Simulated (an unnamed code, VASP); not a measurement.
AlH5 in VASP and in the unnamed code

```
CELL_PARAMETERS angstrom
4.27486 0.00000 0.00000
-2.13743 3.70214 0.00000
0.00000 0.00000 3.56385
ATOMIC_POSITIONS crystal
Al 0.00000 0.00000 0.00000
H 0.50000 0.00000 0.50000
H 0.50000 0.50000 0.50000
H 0.00000 0.50000 0.50000
H 0.33333 0.66667 0.00000
H 0.66667 0.33333 0.00000
```

Change from the starting cell: species swapped into the YFe5 type (P6/mmm, No. 191).

Alike in both runs: task relaxation of cell and atoms; functional PBE; k mesh 6 × 6 × 6; occupations gaussian, width 0.1 eV; no spin polarisation.

```csv
,VASP,unnamed code
version,VASP 6.6.1,unnamed code
potentials or method,"VASP PAW PBE potentials, release 64 (Al, H), cutoff 600 eV","scalar-relativistic, plane waves, PAW"
valence electrons in the cell,8,8
```

```tsv
	VASP	unnamed code	unnamed code less VASP
gap on the k mesh at the Fermi level, each at its own relaxed structure (eV)	none	none	-
relaxed volume (Å³/atom)	5.42	5.46	+0.044
relaxed cell length with the largest relative difference (Å)	3.693	3.717	+0.0242
```

A gap of «none» marks a metal or a gap that the smearing closes.

Noted on VASP's run: the volume moved by over 15 %.

Time and hardware:

|  | VASP | unnamed code |
| --- | --- | --- |
| wall time | not given | 15 s |
| run on | 1 core | 1 thread |
| processor | AMD EPYC 7R13 (Zen 3) | Intel Xeon at 2.7 GHz |
| launch command | `mpirun -np 1 vasp_std > vasp.out` | `dft run input.yaml --threads 1 --pin off --max-ram 2560MiB --backend cpu --events-out ev --progress --plain --runs-dir out` |

Each run was timed once on a shared host, so it is rough. The unnamed code's time covers its whole relaxation, of 11 steps. The unnamed code was a development build. These times show the scale of the cost.
